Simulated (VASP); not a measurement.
# LiBr (P1) in VASP: further runs, part 2 of 2

VASP 6.6.1.

## (3) Single point, PBE

INCAR reads:

```
SYSTEM = LiBr
PREC = Accurate
ENCUT = 750
EDIFF = 1E-6
ISMEAR = 0
SIGMA = 0.01
LREAL = .False.
LASPH = .True.
NELM = 120
ALGO = Normal
ISIF = 2
LWAVE = .False.
LCHARG = .False.
GGA = PE
NBANDS = 12
GGA_COMPAT = .False.
```

KPOINTS reads:

```
regular mesh
0
Gamma
  3 3 3
  0 0 0
```

POSCAR reads:

```
LiBr
1.0
    0.0000000000      2.7506500000      2.7506500000
    2.7506500000      0.0000000000      2.7506500000
    2.7506500000      2.7506500000      0.0000000000
Li Br
1 1
Direct
    0.0325898195      0.0045465591     -0.0009289173
    0.4971694441      0.4996051102      0.5000806834
```

Potentials or basis: VASP PAW PBE potentials, release 64 (Li_sv, Br).

The run is started by

```sh
$ cat potpaw_PBE.64/Li_sv/POTCAR potpaw_PBE.64/Br/POTCAR > POTCAR
$ mpirun -np 1 vasp_std > vasp.out
```

It took 19 s on 1 thread of Intel Xeon 8259CL, shared host; peak memory 0.21 GiB.

The run converged. Its results:

```yaml
Free_energy: -6.5639 eV
Pressure: 1.1 GPa
Largest_force: 0.067 eV/Å
Band_gap_on_the_k_mesh: 4.92 eV
```

Forces on the atoms (eV/Å):
```
Li  -0.004 -0.042 -0.052
Br   0.004  0.042  0.052
```

Stress tensor (GPa, compression positive):
```
0.85 0.00 0.00
0.00 1.10 0.00
0.00 0.00 1.20
```

Levels at points of the mesh, in eV from the valence-band top:
```
           k point  band 2  band 3  band 4  band 5  band 6  band 7  band 8  band 9
(0.00, 0.00, 0.00)  -13.43   -0.03    0.00    0.00    4.92   10.36   10.38   10.47
```

Caveat: the k points lie up to 0.66 Å⁻¹ apart.

## (4) Single point, PBE

INCAR reads:

```
SYSTEM = LiBr
  PREC = Accurate
  ENCUT = 750
  EDIFF = 1E-6
  ISMEAR = 0
  SIGMA = 0.01
  LREAL = .False.
  LASPH = .True.
  NELM = 120
  ALGO = Normal
  ISIF = 2
  LWAVE = .False.
  LCHARG = .True.
  GGA = PE
  LELF = .True.
  LVHAR = .True.
  NBANDS = 12
  GGA_COMPAT = .False.
```

KPOINTS is that of step 3.

POSCAR reads:

```
LiBr
1.0
    0.0000000000      2.7506500000      2.7506500000
    2.7506500000      0.0000000000      2.7506500000
    2.7506500000      2.7506500000      0.0000000000
Li Br
1 1
Direct
    0.0357628556      0.0049882591     -0.0010173139
    0.4968938548      0.4995667464      0.5000883615
```

Potentials or basis: VASP PAW PBE potentials, release 64 (Li_sv, Br).

The run is started by

```sh
$ cat potpaw_PBE.64/Li_sv/POTCAR potpaw_PBE.64/Br/POTCAR > POTCAR
$ mpirun -np 1 vasp_std > vasp.out
```

OUTCAR:

```text
SYSTEM = LiBr
   PREC = Accurate
   ENCUT = 750
   EDIFF = 1E-6
   ISMEAR = 0
   LREAL = .False.
   LASPH = .True.
   NELM = 120
   ISIF = 2
   GGA = PE

 ion  position               nearest neighbor table
   1  0.036  0.005  0.999-   2 2.63   2 2.65
   2  0.497  0.500  0.500-   1 2.63   1 2.65

  LATTYP: Found a face centered cubic cell.
 ALAT       =     5.5013000000

  Lattice vectors:

 A1 = (   0.0000000000,   2.7506500000,   2.7506500000)
 A2 = (   2.7506500000,   0.0000000000,   2.7506500000)
 A3 = (   2.7506500000,   2.7506500000,   0.0000000000)

Analysis of symmetry for initial positions (statically):
=====================================================================
 Subroutine PRICEL returns:
 Original cell was already a primitive cell.

 Routine SETGRP: Setting up the symmetry group for a
 face centered cubic supercell.

 Subroutine GETGRP returns: Found  1 space group operations
 (whereof  1 operations were pure point group operations)
 out of a pool of 48 trial point group operations.

The static configuration has the point symmetry C_1 .

Analysis of symmetry for dynamics (positions and initial velocities):
[... 162 lines left out ...]
      6       5.2757      0.00000
      7      10.6962      0.00000
      8      10.7145      0.00000
      9      10.8273      0.00000
     10      12.4430      0.00000
     11      12.6877      0.00000
     12      12.7287      0.00000
[... 181 lines left out ...]
 k-point    14 :       0.3333   -0.3333   -0.3333
  band No.  band energies     occupation
      1     -44.1009      2.00000
      2     -12.4649      2.00000
      3      -1.8506      2.00000
      4      -1.7474      2.00000
      5      -0.3448      2.00000
      6       7.0921      0.00000
      7       9.6099      0.00000
      8       9.9225      0.00000
      9      10.3674      0.00000
     10      12.8913      0.00000
     11      14.7714      0.00000
     12      16.3362      0.00000

------------------------ aborting loop because EDIFF is reached ----------------------------------------

  FORCE on cell =-STRESS in cart. coord.  units (eV):
  Direction    XX          YY          ZZ          XY          YZ          ZX
  --------------------------------------------------------------------------------------
  -------------------------------------------------------------------------------------
  Total        0.2193240      0.2983498      0.3293495     -0.0000852     -0.0009122     -0.0000228
  in kB        8.4423008     11.4841874     12.6774415     -0.0032807     -0.0351138     -0.0008757
  external PRESSURE =      10.8679766 kB  Pullay stress =       0.0000000 kB

 VOLUME and BASIS-vectors are now :
 -----------------------------------------------------------------------------
  energy-cutoff  :      750.00
  volume of cell :       41.62
      direct lattice vectors                 reciprocal lattice vectors
     0.000000000  2.750650000  2.750650000    -0.181775217  0.181775217  0.181775217
     2.750650000  0.000000000  2.750650000     0.181775217 -0.181775217  0.181775217
     2.750650000  2.750650000  0.000000000     0.181775217  0.181775217 -0.181775217

 POSITION                                       TOTAL-FORCE (eV/Angst)
 -----------------------------------------------------------------------------------
      2.76157      2.84622      0.11209        -0.004445     -0.046610     -0.058195
      2.74970      2.74235      2.74091         0.004445      0.046610      0.058195
 -----------------------------------------------------------------------------------
    total drift:                                0.000021      0.000037     -0.000084

  FREE ENERGIE OF THE ION-ELECTRON SYSTEM (eV)
  ---------------------------------------------------
  free  energy   TOTEN  =        -6.5629160532 eV

  energy  without entropy=       -6.5629160532  energy(sigma->0) =       -6.56291605
```

OSZICAR:

```text
N       E                     dE             d eps       ncg     rms          rms(c)
DAV:   1     0.490286664291E+02    0.49029E+02   -0.45107E+03   336   0.931E+02
DAV:   2    -0.293634050954E+01   -0.51965E+02   -0.50455E+02   416   0.156E+02
DAV:   3    -0.646853957270E+01   -0.35322E+01   -0.35194E+01   464   0.397E+01
DAV:   4    -0.659992009643E+01   -0.13138E+00   -0.13097E+00   448   0.641E+00
DAV:   5    -0.660105623790E+01   -0.11361E-02   -0.11361E-02   432   0.641E-01    0.192E+00
DAV:   6    -0.655817440306E+01    0.42882E-01   -0.78225E-02   444   0.129E+00    0.118E+00
DAV:   7    -0.655985214885E+01   -0.16777E-02   -0.48778E-02   424   0.116E+00    0.463E-01
DAV:   8    -0.656288158135E+01   -0.30294E-02   -0.49765E-03   360   0.496E-01    0.675E-02
DAV:   9    -0.656287827164E+01    0.33097E-05   -0.12311E-04   428   0.821E-02    0.303E-02
DAV:  10    -0.656291473061E+01   -0.36459E-04   -0.59750E-05   400   0.519E-02    0.139E-02
DAV:  11    -0.656291615151E+01   -0.14209E-05   -0.50300E-06   432   0.137E-02    0.428E-03
DAV:  12    -0.656291605317E+01    0.98346E-07   -0.22759E-07   208   0.358E-03
   1 F= -.65629161E+01 E0= -.65629161E+01  d E =-.422133E-54
```

stdout:

```text
POSCAR found type information on POSCAR LiBr
 POSCAR found :  2 types and       2 ions
 scaLAPACK will be used
 LDA part: xc-table for (Slater+PW92), standard interpolation
 POSCAR, INCAR and KPOINTS ok, starting setup
 FFT: planning ... GRIDC
 FFT: planning ... GRID_SOFT
 FFT: planning ... GRID
 WAVECAR not read
 entering main loop
```

Wall time 26 s (1 thread of Intel Xeon 8259CL, shared host); peak memory 0.2 GiB.

Results:

```
Free energy            : -6.5629 eV
Pressure               : 1.1 GPa
Largest force          : 0.075 eV/Å
Band gap on the k mesh : 4.92 eV
```

Forces in eV/Å, atoms in the order of the input:
```
Li  -0.004 -0.047 -0.058
Br   0.004  0.047  0.058
```

Caveat: the k points lie up to 0.66 Å⁻¹ apart.

## (5) Summary

```csv
cell,gap on the mesh (eV),pressure (GPa),largest force (eV/Å)
"as given, atomic positions A",4.92,1.0,0.06
"as given, atomic positions B",4.92,1.1,0.07
"as given, atomic positions C",4.92,1.1,0.07
```

Alike in all rows: task single point; level PBE; potentials or basis VASP PAW PBE potentials, release 64 (Li_sv, Br); no spin polarisation; k mesh 3 × 3 × 3; cutoff (eV) 750; smearing gaussian 0.01 eV.

Caveats: all runs use coarse meshes.

Total energies depend on the potentials used, so only differences within one code and one set of settings carry meaning.
